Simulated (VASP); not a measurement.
## BP: relaxation of cell and atoms with r2SCAN

The system is BP.

```
CELL_PARAMETERS angstrom
0.00000 2.26900 2.26900
2.26900 0.00000 2.26900
2.26900 2.26900 0.00000
ATOMIC_POSITIONS crystal
B 0.00000 0.00000 0.00000
P 0.25000 0.25000 0.25000
```

```
Program                : VASP 6.6.1
Task                   : relaxation of cell and atoms
Functional             : r2SCAN
Potentials or basis    : VASP PAW PBE potentials, release 64 (B, P)
Cutoff                 : 550 eV
k mesh                 : 10 × 10 × 10
Occupations            : gaussian, width 0.02 eV
Spin                   : no spin polarisation
Dipole correction      : no
Further INCAR settings : ALGO = Normal; EDIFF = 1e-07; IBRION = 2; EDIFFG = -0.002; NSW = 100; ISIF = 3
```

```yaml
Relaxed_volume: 11.63 Å³/atom
Relaxed_cell: a = 3.205 Å, b = 3.205 Å, c = 3.205 Å, α = 60.00°, β = 60.00°, γ = 60.00°
Space_group_after_relaxing_to_0.1_Å: F-43m (No. 216)
Energy_gained_by_relaxing: 0.1 meV/atom
Ionic_steps: 3
Pressure_after_relaxing: 0.0 GPa
Band_gap_on_the_k_mesh: 1.44 eV (least direct gap 3.65 eV)
```

Step by step:
| step | energy change (eV) | largest force (eV/Å) | pressure (GPa) | volume (Å³) |
| --- | --- | --- | --- | --- |
| 1 | 0.0000 | 0.0000 | -0.67 | 23.36 |
| 2 | -0.0001 | 0.0000 | 0.54 | 23.20 |
| 3 | -0.0002 | 0.0000 | 0.01 | 23.27 |

Final structure:
```
B P
1.0
     0.00000    2.26596    2.26596
     2.26596    0.00000    2.26596
     2.26596    2.26596    0.00000
B P
1 1
Direct
  0.00000 0.00000 0.00000
  0.25000 0.25000 0.25000
```

Levels at points of the mesh, in eV from the valence-band top:
```csv
k point,band 1,band 2,band 3,band 4,band 5,band 6,band 7,band 8
"(0.00, 0.00, 0.00)",-16.30,0.00,0.00,0.00,3.65,3.65,3.65,8.08
"(0.50, 0.00, 0.00)",-12.79,-9.53,-1.87,-1.87,4.16,5.03,5.03,10.94
"(0.50, 0.50, 0.00)",-11.11,-9.15,-4.36,-4.36,1.53,1.91,13.10,13.10
```

Wall time 3.7 min on 1 thread of Intel Xeon 8259CL, with other jobs on the host, peak memory 0.16 GiB.

Caveat: the PAW data sets were made with another functional, which shifts forces and pressure a little. A k mesh can miss the band edges.
